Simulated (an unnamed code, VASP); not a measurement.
## CoO in VASP and in the unnamed code

The input INCAR:

```
PREC = Accurate
ENCUT = 700
EDIFF = 1E-6
ISMEAR = -1
SIGMA = 0.05
LREAL = False
LASPH = True
NELM = 200
ALGO = Normal
ISIF = 2
LWAVE = False
LCHARG = False
ISPIN = 2
MAGMOM = 2 0
LORBIT = 11
LMAXMIX = 4
GGA = PE
NBANDS = 22
GGA_COMPAT = False
```

Contents of KPOINTS:

```
Automatic mesh
0
Gamma
  12 12 12
```

The input POSCAR:

```
CoO
1.0
   -1.5278448268      1.5278448268      2.1349805184
    1.5278448268     -1.5278448268      2.1349805184
    1.5278448268      1.5278448268     -2.1349805184
Co O
1 1
Direct
    0.0000000000      0.0000000000      0.0000000000
    0.5000000000      0.5000000000      0.0000000000
```

The input input.yaml:

```yaml
crystal:
  lattice:
    - [-1.5278448268, 1.5278448268, 2.1349805184]
    - [1.5278448268, -1.5278448268, 2.1349805184]
    - [1.5278448268, 1.5278448268, -2.1349805184]
  atoms:
    - { symbol: Co, position: [0.0, 0.0, 0.0], spin: 2.0 }
    - { symbol: O, position: [0.5, 0.5, 0.0] }
hamiltonian:
  xc: pbe
  pseudopotentials: { kind: paw }
magnetization:
  spin_polarized: true
kpoints:
  mp_grid: { grid: [12, 12, 12] }
scf:
  occupations: { method: fermi_dirac, width: 0.05 }
output:
  forces: true
  stress: true
  eigenvalues: true
```

Alike in both runs: task single point; functional PBE; k mesh 12 × 12 × 12; occupations fermi-dirac, width 0.05 eV; collinear spin.

```csv
,VASP,unnamed code
version,VASP 6.6.1,unnamed code
potentials or method,"VASP PAW PBE potentials, release 64 (Co_sv, O)",unnamed-code PAW
plane-wave cutoff (eV),700,420
valence electrons in the cell,23,23
```

VASP gave:

```
gap on the k mesh at the Fermi level (eV)                     : none
pressure (GPa)                                                : -7.3
traceless stress, the component that is largest in VASP (GPa) : -0.09
net moment per atom (μB)                                      : 1.49
size of the moment on the site where the two differ most (μB) : 2.55
```

Problem. What did the unnamed code give for the same quantities?

Solution. gap on the k mesh at the Fermi level (eV): none; pressure (GPa): -6.3; traceless stress, the component that is largest in VASP (GPa): -0.08; net moment per atom (μB): 1.49; size of the moment on the site where the two differ most (μB): 2.52.

Site moments also hang on the region over which each program counts them. A gap of «none» marks a metal or a gap that the smearing closes. The functional is the same, so the differences come from potentials, cutoffs and numerics.

Time and hardware:

|  | VASP | unnamed code |
| --- | --- | --- |
| wall time | not given | 13 s |
| run on | 1 core | 2 threads |
| processor | AMD EPYC 7R13 (Zen 3) | Intel Xeon Platinum 8259CL (Skylake/Cascade Lake) |
| launch command | `mpirun -np 1 vasp_std > vasp.out` | `dft run input.yaml --threads 2 --pin off --max-ram 5632MiB --backend cpu --events-out ev --progress --plain --runs-dir out` |

Each time is that of a single run on a host shared with other jobs, which can slow it. A run may also have computed things that aren't shown. The unnamed code was a development build. These times show the scale of the cost.
